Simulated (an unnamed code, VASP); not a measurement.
## Ni: VASP beside the unnamed code

```
Ni
1.0
    -1.30213    1.30213    1.56255
     1.30213   -1.30213    1.56255
     1.30213    1.30213   -1.56255
Ni
1
Direct
  0.00000 0.00000 0.00000
```

Alike in both runs: task single point; functional r2SCAN; k mesh 26 × 26 × 26; occupations gaussian, width 0.15 eV; collinear spin.

```csv
,VASP,unnamed code
version,VASP 6.6.1,unnamed code
potentials or method,"VASP PAW PBE potentials, release 64 (Ni)","scalar-relativistic, plane waves, PAW"
plane-wave cutoff (eV),520,500
valence electrons in the cell,10,18
```

The unnamed code gave:

* gap on the k mesh at the Fermi level (eV): none
* pressure (GPa): -0.6
* traceless stress, the component that is largest in VASP (GPa): 8.20
* net moment per atom (μB): 0.72
* size of the moment on the site where the two differ most (μB): 0.78

What did VASP give for the same quantities?

gap on the k mesh at the Fermi level (eV): none; pressure (GPa): -0.3; traceless stress, the component that is largest in VASP (GPa): 7.72; net moment per atom (μB): 0.70; size of the moment on the site where the two differ most (μB): 0.72.

VASP's potentials were made for PBE, not for r2SCAN. Site moments also hang on the region over which each program counts them. A gap of «none» marks a metal or a gap that the smearing closes. VASP's potentials hold 10 valence electrons a cell and the unnamed code's 18, so a difference there can come from the potentials and not from the codes. The unnamed code's warnings: stability check not made.

Cost of the runs:

- unnamed code: 69 s of wall time on 1 thread of an Intel Xeon 6975P-C (Granite Rapids), started by `dft run input.yaml --threads 1 --pin off --max-ram 2560MiB --backend cpu --events-out ev --progress --plain --runs-dir out`.

Each run was timed once on a host shared with other jobs, which can slow it. A run may also have computed things that aren't shown. The unnamed code was a development build. These times show the scale of the cost.
